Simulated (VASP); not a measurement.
# HfSi3B2 (P6/mmm) in VASP: a series of runs

HfSi3B2 is run at these levels: PBE; tasks: single point, relaxation of cell and atoms.

All numbers are computed with VASP 6.6.1; they aren't measurements. Logs are shortened: lines on timing, memory, paths and dates and some standing lists are left out, and cuts for length are marked.

### 1 The cell of the first run

The structure is hexagonal, space group P6/mmm (No. 191). The conventional cell has a = 5.066 Å, b = 5.066 Å, c = 3.168 Å, α = 90.00°, β = 90.00°, γ = 120.00°. Within 3.9 Å of Hf (site symmetry 6/mmm) lie 6 B at 2.92 Å and 12 Si at 2.99 Å and 2 Hf at 3.17 Å. Within 3.0 Å of Si (site symmetry mmm) lie 4 B at 2.16 Å and 4 Si at 2.53 Å and 4 Hf at 2.99 Å. B (site symmetry -6m2) has 6 Si at 2.16 Å and 3 Hf at 2.92 Å and 3 B at 2.92 Å within 3.0 Å.

### 2 Single point, PBE

Input file INCAR:

```
PREC     = Accurate       # precision mode
ENCUT    = 520            # plane-wave cutoff, eV
EDIFF    = 1E-6           # SCF threshold, eV
ISMEAR   = 0              # smearing method
SIGMA    = 0.1            # smearing width, eV
LREAL    = F              # projectors in reciprocal space
LASPH    = T              # aspherical terms in the spheres
NELM     = 100            # most SCF steps
ALGO     = Normal         # electronic algorithm
ISIF     = 2              # what is computed and relaxed
LWAVE    = F              # write WAVECAR
LCHARG   = F              # write CHGCAR
GGA      = PE             # functional
NBANDS   = 23             # bands
```

Input file KPOINTS:

```
Automatic mesh
0
Gamma
  6 6 6
```

Input file POSCAR:

```
HfSi3B2
1.0
    5.0657347728      0.0000000000      0.0000000000
   -2.5328673864      4.3870550021      0.0000000000
    0.0000000000      0.0000000000      3.1682587632
Hf Si B
1 3 2
Direct
    0.0000000000      0.0000000000      0.0000000000
    0.5000000000      0.0000000000      0.5000000000
    0.5000000000      0.5000000000      0.5000000000
    0.0000000000      0.5000000000      0.5000000000
    0.3333333333      0.6666666667      0.0000000000
    0.6666666667      0.3333333333      0.0000000000
```

Potentials or basis: VASP PAW PBE potentials, release 64 (Hf_pv, Si, B).

On the command line:

```
> cat potpaw_PBE.64/Hf_pv/POTCAR potpaw_PBE.64/Si/POTCAR potpaw_PBE.64/B/POTCAR > POTCAR
> mpirun -np 1 vasp_std > vasp.out
```

OUTCAR:

```text
PREC = Accurate
   ENCUT = 520
   EDIFF = 1E-6
   ISMEAR = 0
   LREAL = F
   LASPH = T
   NELM = 100
   ISIF = 2
   GGA = PE

 ion  position               nearest neighbor table
   1  0.000  0.000  0.000-   5 2.92   6 2.92   6 2.92   5 2.92   6 2.92   5 2.92   2 2.99   2 2.99
                             2 2.99   2 2.99   4 2.99   4 2.99   4 2.99   3 2.99   3 2.99   4 2.99
   2  0.500  0.000  0.500-   5 2.16   6 2.16   5 2.16   6 2.16   3 2.53   4 2.53   3 2.53   4 2.53
                             1 2.99   1 2.99   1 2.99   1 2.99
   3  0.500  0.500  0.500-   5 2.16   6 2.16   5 2.16   6 2.16   4 2.53   4 2.53   2 2.53   2 2.53
                             1 2.99   1 2.99   1 2.99   1 2.99
   4  0.000  0.500  0.500-   5 2.16   6 2.16   5 2.16   6 2.16   3 2.53   3 2.53   2 2.53   2 2.53
                             1 2.99   1 2.99   1 2.99   1 2.99
   5  0.333  0.667  0.000-   4 2.16   4 2.16   2 2.16   2 2.16   3 2.16   3 2.16   1 2.92   1 2.92
                             1 2.92
   6  0.667  0.333  0.000-   4 2.16   4 2.16   2 2.16   2 2.16   3 2.16   3 2.16   1 2.92   1 2.92
                             1 2.92

  LATTYP: Found a hexagonal cell.
 ALAT       =     5.0657347728
 C/A-ratio  =     0.6254292625

  Lattice vectors:

 A1 = (   5.0657347728,   0.0000000000,   0.0000000000)
 A2 = (  -2.5328673864,   4.3870550021,   0.0000000000)
 A3 = (   0.0000000000,   0.0000000000,   3.1682587632)

Analysis of symmetry for initial positions (statically):
=====================================================================
 Subroutine PRICEL returns:
 Original cell was already a primitive cell.

 Routine SETGRP: Setting up the symmetry group for a
 hexagonal supercell.

 Subroutine GETGRP returns: Found 24 space group operations
 (whereof 24 operations were pure point group operations)
 out of a pool of 24 trial point group operations.

The static configuration has the point symmetry D_6h.

Analysis of symmetry for dynamics (positions and initial velocities):
=====================================================================
 Subroutine PRICEL returns:
 Original cell was already a primitive cell.

 Routine SETGRP: Setting up the symmetry group for a
 hexagonal supercell.

 Subroutine GETGRP returns: Found 24 space group operations
 (whereof 24 operations were pure point group operations)
 out of a pool of 24 trial point group operations.

The dynamic configuration has the point symmetry D_6h.

 Subroutine INISYM returns: Found 24 space group operations
 (whereof 24 operations are pure point group operations),
 and found     1 'primitive' translations

----------------------------------------------------------------------------------------

                                     Primitive cell

  volume of cell :      70.4103

  direct lattice vectors                    reciprocal lattice vectors
     5.065734773  0.000000000  0.000000000     0.197404729  0.113971673  0.000000000
    -2.532867386  4.387055002  0.000000000     0.000000000  0.227943347  0.000000000
     0.000000000  0.000000000  3.168258763     0.000000000  0.000000000  0.315630785

  length of vectors
     5.065734773  5.065734773  3.168258763     0.227943347  0.227943347  0.315630785

  position of ions in fractional coordinates (direct lattice)
     0.000000000  0.000000000  0.000000000
     0.500000000  0.000000000  0.500000000
     0.500000000  0.500000000  0.500000000
     0.000000000  0.500000000  0.500000000
     0.333333333  0.666666667  0.000000000
     0.666666667  0.333333333  0.000000000

  ion indices of the primitive-cell ions
   primitive index   ion index
                 1           1
                 2           2
                 3           3
                 4           4
                 5           5
                 6           6

----------------------------------------------------------------------------------------

 KPOINTS: Automatic mesh

Automatic generation of k-mesh.
 Grid dimensions read from file:
 generate k-points for:    6    6    6

 Generating k-lattice:

  Cartesian coordinates                     Fractional coordinates (reciprocal lattice)
     0.032900788  0.018995279  0.000000000     0.166666667 -0.000000000  0.000000000
     0.000000000  0.037990558  0.000000000     0.000000000  0.166666667  0.000000000
     0.000000000  0.000000000  0.052605131     0.000000000  0.000000000  0.166666667

  Length of vectors
     0.037990558  0.037990558  0.052605131

  Shift w.r.t. Gamma in fractional coordinates (k-lattice)
     0.000000000  0.000000000  0.000000000

 Subroutine IBZKPT returns following result:
 ===========================================

 Found     28 irreducible k-points:

 Following reciprocal coordinates:
            Coordinates               Weight
  0.000000  0.000000  0.000000      1.000000
  0.166667  0.000000  0.000000      6.000000
  0.333333  0.000000  0.000000      6.000000
  0.500000 -0.000000  0.000000      3.000000
  0.166667  0.166667  0.000000      6.000000
  0.333333  0.166667  0.000000     12.000000
[... 16 lines left out ...]
  0.166667  0.000000  0.500000      6.000000
  0.333333  0.000000  0.500000      6.000000
 [... further k-points ...]
   k-points           NKPTS =     28   k-points in BZ     NKDIM =     28   number of bands    NBANDS=     23
   number of dos      NEDOS =    301   number of ions     NIONS =      6
   total plane-waves  NPLWV =  38400
   dimension x,y,z NGX =    40 NGY =   40 NGZ =   24
   dimension x,y,z NGXF=    80 NGYF=   80 NGZF=   48
   ions per type =               1   3   2
   NGX,Y,Z   is equivalent  to a cutoff of  13.13, 13.13, 12.59 a.u.
   NGXF,Y,Z  is equivalent  to a cutoff of  26.25, 26.25, 25.19 a.u.
 SYSTEM =  unknown system
   PREC   = accura    normal or accurate (medium, high low for compatibility)
   ISTART =      0    job   : 0-new  1-cont  2-samecut
   ICHARG =      2    charge: 1-file 2-atom 10-const
   ISPIN  =      1    spin polarized calculation?
   LNONCOLLINEAR =      F non collinear calculations
   LSORBIT =      F    spin-orbit coupling
   LASPH  =      T    aspherical Exc in radial PAW
   ENCUT  =  520.0 eV  38.22 Ry    6.18 a.u.   9.42  9.42  5.89*2*pi/ulx,y,z
   NELM   =    100;   NELMIN=  2; NELMDL= -5     # of ELM steps
   EDIFF  = 0.1E-05   stopping-criterion for ELM
   LREAL  =      F    real-space projection
   EDIFFG = 0.1E-04   stopping-criterion for IOM
   NSW    =      0    number of steps for IOM
   IBRION =     -1    ionic relax: 0-MD 1-quasi-New 2-CG
   NFREE  =      0    steps in history (QN), initial steepest desc. (CG)
   ISIF   =      2    stress and relaxation
   ISYM   =      2    0-nonsym 1-usesym 2-fastsym
   POTIM  = 0.5000    time-step for ionic-motion
   TEBEG  =    0.0;   TEEND  =   0.0 temperature during run
   PSTRESS=    0.0 pullay stress
   NELECT =      28.0000    total number of electrons
   NUPDOWN=      -1.0000    fix difference up-down
   EMIN   =  10.00;   EMAX   =-10.00  energy-range for DOS
   EFERMI =   0.00;   METHOD = LEGACY
   ISMEAR =     0;   SIGMA  =   0.10  broadening in eV -4-tet -1-fermi 0-gaus
   EFERMI_NEDOS =   21; number of points for ismear=-14 and -15
   IALGO  =     38    algorithm
   IMIX   =      4    mixing-type and parameters
     AMIX     =   0.40;   BMIX     =  1.00
     AMIX_MAG =   1.60;   BMIX_MAG =  1.00
  volume/ion in A,a.u.               =      11.74        79.19
  Fermi-wavevector in a.u.,A,eV,Ry     =   1.203877  2.274998 19.719193  1.449320
  Thomas-Fermi vector in A             =   2.339618
   LORBIT       =      0    0 simple, 1 ext, 2 COOP (PROOUT), +10 PAW based schemes
   GGA     = PE    functional components
   LHFCALC =     F    Hartree Fock is set to
   AEXX    =    0.0000 exact exchange contribution
   IVDW    =     0    specifies the selected vdW correction
   LEPSILON=     F    determine dielectric tensor
   LRPA    =     F    only Hartree local field effects (RPA)
 non-spin polarized calculation
 Gauss-broadening in eV      SIGMA  =   0.10
  energy-cutoff  :      520.00
  volume of cell :       70.41
 maximum number of plane-waves:      1922
 NGX is ok and might be reduce to    40

 number of electron      27.9999999 magnetization

 Free energy of the ion-electron system (eV)
  ---------------------------------------------------
  ext. energy  EPLUGINS =         0.00000000
  ---------------------------------------------------
  free energy    TOTEN  =       -37.55591591 eV

  energy without entropy =      -37.53137661  energy(sigma->0) =      -37.54364626

 E-fermi :   9.8158     XC(G=0): -11.9148

 val. band max:        9.7744142982   @ k =   0.3333   0.0000   0.5000
 cond. band min:       9.8238622483   @ k =   0.3333   0.3333   0.0000
 fundamental gap:      0.0494479501
 Fermi energy:         9.8158243441

 k-point     1 :       0.0000    0.0000    0.0000
  band No.  band energies     occupation
      1     -21.4544      2.00000
      2     -21.4544      2.00000
      3     -20.9660      2.00000
      4      -5.5915      2.00000
      5      -0.5291      2.00000
      6       0.8069      2.00000
[... 15 lines left out ...]
     22      13.7961      0.00000
     23      14.8827      0.00000

 k-point     2 :       0.1667    0.0000    0.0000
  band No.  band energies     occupation
      1     -21.4565      2.00000
      2     -21.4550      2.00000
      3     -20.9659      2.00000
      4      -5.3963      2.00000
      5      -1.4713      2.00000
      6       0.7457      2.00000
[... 15 lines left out ...]
     22      14.2671      0.00000
     23      14.6925      0.00000

 k-point     3 :       0.3333    0.0000    0.0000
  band No.  band energies     occupation
      1     -21.4608      2.00000
      2     -21.4561      2.00000
      3     -20.9658      2.00000
      4      -4.8509      2.00000
      5      -2.6751      2.00000
      6       0.6389      2.00000
[... 15 lines left out ...]
     22      15.1171      0.00000
     23      15.1341      0.00000
[... 495 lines left out ...]
 k-point    23 :       0.1667    0.0000    0.5000
  band No.  band energies     occupation
      1     -21.4042      2.00000
      2     -21.4033      2.00000
      3     -21.3947      2.00000
      4      -2.7548      2.00000
      5      -1.2332      2.00000
      6       0.7618      2.00000
[... 15 lines left out ...]
     22      16.6798      0.00000
     23      16.7824      0.00000

 k-point    24 :       0.3333    0.0000    0.5000
  band No.  band energies     occupation
      1     -21.4069      2.00000
      2     -21.4040      2.00000
      3     -21.3938      2.00000
      4      -2.4061      2.00000
      5      -0.7018      2.00000
      6      -0.2296      2.00000
[... 15 lines left out ...]
     22      15.8913      0.00000
     23      16.1255      0.00000

 [... further k-points ...]

------------------------ aborting loop because EDIFF is reached ----------------------------------------

  FORCE on cell =-STRESS in cart. coord.  units (eV):
  Direction    XX          YY          ZZ          XY          YZ          ZX
  --------------------------------------------------------------------------------------
  -------------------------------------------------------------------------------------
  Total       -0.2337050     -0.2337050     -0.1426464      0.0000000     -0.0000000      0.0000000
  in kB       -5.3179268     -5.3179268     -3.2458999      0.0000000     -0.0000000      0.0000000
  external PRESSURE =      -4.6272512 kB  Pullay stress =       0.0000000 kB

 VOLUME and BASIS-vectors are now :
 -----------------------------------------------------------------------------
  energy-cutoff  :      520.00
  volume of cell :       70.41
      direct lattice vectors                 reciprocal lattice vectors
     5.065734773  0.000000000  0.000000000     0.197404729  0.113971673  0.000000000
    -2.532867386  4.387055002  0.000000000     0.000000000  0.227943347  0.000000000
     0.000000000  0.000000000  3.168258763     0.000000000  0.000000000  0.315630785

 POSITION                                       TOTAL-FORCE (eV/Angst)
 -----------------------------------------------------------------------------------
      0.00000      0.00000      0.00000         0.000000      0.000000      0.000000
      2.53287      0.00000      1.58413         0.000000      0.000000      0.000000
      1.26643      2.19353      1.58413         0.000000      0.000000      0.000000
     -1.26643      2.19353      1.58413         0.000000      0.000000      0.000000
     -0.00000      2.92470      0.00000         0.000000     -0.000000      0.000000
      2.53287      1.46235      0.00000        -0.000000      0.000000     -0.000000
 -----------------------------------------------------------------------------------
    total drift:                                0.000000     -0.000000      0.000000

  FREE ENERGIE OF THE ION-ELECTRON SYSTEM (eV)
  ---------------------------------------------------
  free  energy   TOTEN  =       -37.5559159090 eV

  energy  without entropy=      -37.5313766142  energy(sigma->0) =      -37.54364626
```

It took 34 s on 1 thread of Intel Xeon Platinum 8124M at 3.00GHz (Skylake/Cascade Lake), shared host; peak memory 0.21 GiB.

Results:

| Property | Result |
| --- | --- |
| Free energy | -37.5559 eV |
| Pressure | -0.5 GPa |
| Band gap on the k mesh | zero (bands 14 and 15 overlap by 3.40 eV) |

Caveat: spin-orbit coupling is left out, which moves the levels of the heavy elements.

### 3 Relaxation of cell and atoms, PBE

This run uses another cell than the first one, of 12.64 Å³/atom.

Input file INCAR:

```
PREC = Accurate ; ENCUT = 600
EDIFF = 1E-6 ; ISMEAR = 0
SIGMA = 0.1 ; LREAL = F
LASPH = T ; NELM = 80
ALGO = Normal ; ISIF = 3
LWAVE = F ; LCHARG = F
GGA = PE ; IBRION = 2
NSW = 90 ; EDIFFG = -0.04
```

KPOINTS is that of step 2.

Changes to POSCAR since step 2:

```diff
@@ -2,5 +2,5 @@
 1.0
-    5.0657347728      0.0000000000      0.0000000000
-   -2.5328673864      4.3870550021      0.0000000000
-    0.0000000000      0.0000000000      3.1682587632
+    5.2388273983      0.0000000000      0.0000000000
+   -2.6194136991      4.5369576129      0.0000000000
+    0.0000000000      0.0000000000      3.1900156836
 Hf Si B
```

Potentials or basis: VASP PAW PBE potentials, release 64 (Hf_pv, Si, B).

On the command line:

```
> cat potpaw_PBE.64/Hf_pv/POTCAR potpaw_PBE.64/Si/POTCAR potpaw_PBE.64/B/POTCAR > POTCAR
> mpirun -np 1 vasp_std > vasp.out
```

It took 2.1 min on 1 thread of Intel Xeon Platinum 8124M at 3.00GHz (Skylake/Cascade Lake), shared host; peak memory 0.26 GiB.

The run converged. Its results:

```yaml
Free_energy: -37.5595 eV
Relaxed_volume: 11.69 Å³/atom
Relaxed_cell: a = 5.061 Å, b = 5.061 Å, c = 3.163 Å, α = 90.00°, β = 90.00°, γ = 120.00°
Space_group_after_relaxing_to_0.1_Å: P6/mmm (No. 191)
Energy_gained_by_relaxing: 25.3 meV/atom
Ionic_steps: 5
Pressure_after_relaxing: 0.1 GPa
Band_gap_on_the_k_mesh: zero (bands 14 and 15 overlap by 3.42 eV)
```

Stress tensor (GPa, compression positive):
```
-0.16  0.00  0.00
 0.00 -0.16  0.00
 0.00  0.00  0.47
```

Step by step:
```tsv
step	energy change (eV)	largest force (eV/Å)	pressure (GPa)	volume (Å³)
1	0.0000	0.0000	-8.18	75.82
2	-0.1025	0.0000	3.85	68.96
3	-0.1269	0.0000	-0.07	70.99
4	-0.1468	0.0000	-0.07	70.49
5	-0.1520	0.0000	0.05	70.15
```

Final structure:
```xyz
6
Lattice="5.0607 0.0000 0.0000 -2.5304 4.3827 0.0000 0.0000 0.0000 3.1629" Properties=species:S:1:pos:R:3 pbc="T T T"
Hf    2.5304    4.3827    3.1629
Si    0.0000    4.3827    1.5814
Si    1.2652    2.1913    1.5814
Si    3.7955    2.1913    1.5814
B     0.0000    2.9218    0.0000
B     2.5304    1.4609    0.0000
```

Levels at points of the mesh, in eV from the Fermi level:
```csv
k point,band 10,band 11,band 12,band 13,band 14,band 15,band 16,band 17,band 18
"(0.00, 0.00, 0.00)",-3.97,-3.71,-0.84,-0.06,2.08,2.08,2.99,3.13,3.13
"(0.50, 0.00, 0.00)",-3.46,-2.85,-2.31,-0.55,-0.46,0.78,1.32,2.47,2.99
"(0.00, 0.00, 0.50)",-5.05,-5.05,-4.74,-4.74,-1.27,-1.27,0.48,3.51,3.85
"(0.50, 0.00, 0.50)",-5.16,-4.11,-1.80,-1.39,-0.36,0.13,0.45,1.57,2.19
```

Caveat: spin-orbit coupling is left out, which moves the levels of the heavy elements.

The gap in the log of VASP goes by the Fermi energy; the results here count the filled bands.